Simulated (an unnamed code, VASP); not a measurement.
# Ba3Bi2 in VASP and in the unnamed code

```
Ba Bi
1.0
     7.32544    0.00000    0.00000
    -3.66272    6.34402    0.00000
     0.00000    0.00000   13.29193
Ba Bi
6 4
Direct
  0.33333 0.66667 0.70223
  0.66667 0.33333 0.29777
  0.50000 0.00000 0.00000
  0.00000 0.50000 0.00000
  0.50000 0.50000 0.00000
  0.00000 0.00000 0.50000
  0.50000 0.00000 0.50000
  0.00000 0.50000 0.50000
  0.50000 0.50000 0.50000
  0.00000 0.00000 0.00000
```

Alike in both runs: functional PBE; k mesh 3 × 3 × 2; occupations gaussian, width 0.2 eV; no spin polarisation.

The unnamed code relaxed the structure, and its values are those at the end. VASP's run is a single point on that final structure, the one shown.

|  | VASP | unnamed code |
| --- | --- | --- |
| version | VASP 6.6.1 | unnamed code |
| potentials or method | VASP PAW PBE potentials, release 64 (Ba_sv, Bi_d) | scalar-relativistic, plane waves, PAW |
| plane-wave cutoff (eV) | 520 | 420 |
| valence electrons in the cell | 120 | 120 |

The unnamed code gave:

- gap on the k mesh at the Fermi level (eV): none
- pressure (GPa): 0.1
- rms of the force components (eV/Å): 0.003

What did VASP give for the same quantities?

gap on the k mesh at the Fermi level (eV): none; pressure (GPa): 0.3; rms of the force components (eV/Å): 0.016.

A gap of «none» marks a metal or a gap that the smearing closes. With one functional, cell and mesh, what is left measures potentials, basis and numerics.

Spin-orbit coupling is off throughout.

How long it took:

- unnamed code: 73 s of wall time on 1 thread of an AMD EPYC 9R45 (Zen 5), started by `dft run input.yaml --threads 1 --pin off --max-ram 2560MiB --backend cpu --events-out ev --progress --plain --runs-dir out`.

Each run was timed once on a shared host, so it is rough. The unnamed code's time covers its whole relaxation, of 11 steps. The unnamed code was a development build.
